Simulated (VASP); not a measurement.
A run of VASP 6.6.1 is set up as follows.

File INCAR:

```
  PREC = Accurate
  ENCUT = 400
  EDIFF = 1E-6
  ISMEAR = 0
  SIGMA = 0.05
  LREAL = F
  LASPH = T
  NELM = 120
  ALGO = Normal
  ISIF = 2
  LWAVE = F
  LCHARG = F
  LDIPOL = T
  IDIPOL = 3
  DIPOL = 0.5 0.5 0.373
  GGA = PE
  IVDW = 12
  NBANDS = 26
  GGA_COMPAT = F
  NELMDL = -8
```

Contents of KPOINTS:

```
Automatic mesh
0
Gamma
  6 6 1
```

POSCAR

```
InAs
1.0
    4.3353559979      0.0000000000      0.0000000000
   -2.1676779990      3.7545284287      0.0000000000
    0.0000000000      0.0000000000     18.8390615430
In As
2 2
Direct
    0.3333333333      0.6666666667      0.2744048986
    0.1111111111      0.8888888889      0.5068756488
    0.6666666667      0.3333333333      0.2388654015
    0.4444444444      0.5555555556      0.4713361518
```

Potentials or basis: VASP PAW PBE potentials, release 64 (In_d, As).

The run is started by

```sh
$ cat potpaw_PBE.64/In_d/POTCAR potpaw_PBE.64/As/POTCAR > POTCAR
$ mpirun -np 1 vasp_std > vasp.out
```

Problem. Estimate the largest force.

Solution. 0.280 eV/Å.

Problem. What does it give for the band gap on the k mesh?

Solution. 0.07 eV.

Forces on the atoms (eV/Å):
```
In   0.024 -0.014  0.279
In   0.032 -0.019 -0.050
As   0.049 -0.028 -0.039
As  -0.106  0.061 -0.190
```

Caveat: the cell differs from its parent crystal (layers slid over each other); semilocal functionals underestimate gaps, and a narrow one can read as zero; spin-orbit coupling is left out, which moves the levels of the heavy elements.

Timing: the PBE+D3(BJ) single point behind this (4 atoms in its input) needed 2 min on one MPI rank of Intel Xeon 8481C. The host was shared, so the time is rough.
